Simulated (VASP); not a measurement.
Input of a VASP 6.6.1 run:

Contents of INCAR:

```
SYSTEM = MnSb
ALGO = Normal ; EDIFF = 1E-7
ENCUT = 520 ; GGA = PE
ISIF = 2 ; ISMEAR = 0
ISPIN = 2 ; LASPH = .TRUE.
LCHARG = .FALSE. ; LMAXMIX = 4
LORBIT = 11 ; LREAL = .FALSE.
LWAVE = .FALSE. ; MAGMOM = 0 0 4 4
NBANDS = 30 ; NELM = 150
PREC = Accurate ; SIGMA = 0.017
```

Contents of KPOINTS:

```
k-points
0
G
  7 7 5
  0 0 0
```

The input POSCAR:

```
MnSb
1.0
    4.1500000000      0.0000000000      0.0000000000
   -2.0750000000      3.5940054257      0.0000000000
    0.0000000000      0.0000000000      5.7800000000
Sb Mn
2 2
Direct
    0.6666666667      0.3333333333      0.7500000000
    0.3333333333      0.6666666667      0.2500000000
    0.0000000000      0.0000000000      0.5000000000
    0.0000000000      0.0000000000      0.0000000000
```

Potentials or basis: VASP PAW PBE potentials, release 64 (Sb, Mn_pv).

Launch:

```console
$ cat potpaw_PBE.64/Sb/POTCAR potpaw_PBE.64/Mn_pv/POTCAR > POTCAR
$ mpirun -np 1 vasp_std > vasp.out
```

**Question.** What does it give for the net moment?

**Answer.** 6.68 μB per cell.

**Question.** What does it give for the pressure?

**Answer.** -3.4 GPa.

**Question.** Estimate the site moments.

**Answer.** Sb -0.13; Mn +3.39 μB.

Stress tensor (GPa, compression positive):
```
-2.97  0.00  0.00
 0.00 -2.97  0.00
 0.00  0.00 -4.19
```

Caveat: the cell stands under tension.

The PBE single point behind this (4 atoms in its input) took 82 s of wall time on one MPI rank of Intel Xeon 6975P-C (Granite Rapids). The host was shared with other jobs, which can slow a run.
